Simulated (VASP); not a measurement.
A run of VASP 6.6.1 is set up as follows.

INCAR

```
PREC = Accurate ; ENCUT = 600
EDIFF = 1E-6 ; ISMEAR = 0
SIGMA = 0.05 ; LREAL = F
LASPH = T ; NELM = 120
ALGO = Normal ; ISIF = 2
LWAVE = F ; LCHARG = F
GGA = PS ; NBANDS = 36
GGA_COMPAT = F
```

KPOINTS

```
Automatic mesh
0
Gamma
  10 10 2
```

The input POSCAR:

```
BN
1.0
    1.8026024952     -1.8026024952      0.0000000000
    1.8026024952      0.0000000000     -1.8026024952
    8.2619281029      6.7597593569      6.6095424823
B N
6 6
Direct
    0.2760500000      0.2569555556      0.2291333333
    0.6510500000      0.6458444444      0.0624666667
   -0.0989500000     -0.1319333333      0.3958000000
    0.1510500000      0.0902888889      0.7291333333
    0.5260500000      0.4791777778      0.5624666667
   -0.2239500000      0.7014000000      0.8958000000
    0.5573000000      0.5208444444      0.4374666667
    0.9323000000      0.9097333333      0.2708000000
    0.1823000000      0.1319555556      0.6041333333
    0.4323000000      0.3541777778      0.9374666667
   -0.1927000000     -0.2569333333      0.7708000000
    0.3073000000      0.2986222222      0.1041333333
```

Potentials or basis: VASP PAW PBE potentials, release 64 (B, N).

The run is started by

```bash
$ cat potpaw_PBE.64/B/POTCAR potpaw_PBE.64/N/POTCAR > POTCAR
$ mpirun -np 1 vasp_std > vasp.out
```

Question: Estimate the band gap on the k mesh.

Answer: 1.69 eV (least direct gap 2.30 eV).

Question: Predict the pressure.

Answer: 4.6 GPa.

Question: Predict the largest force.

Answer: 4.394 eV/Å.

Stress tensor (GPa, compression positive):
```
-7.15  9.59  7.48
 9.59 15.13 14.72
 7.48 14.72  5.97
```

Caveat: the cell differs from its parent crystal (the part above a cut slid along it); the stress differs along the axes, from -7 to 15 GPa; the PAW data sets were made with another functional, which shifts forces and pressure a little. A k mesh can miss the band edges.

Cost: the PBEsol single point behind this (12 atoms in its input) needed 4.9 min (wall time) on one MPI rank of virtual AMD Turin. The host was shared with other jobs, which can slow a run.
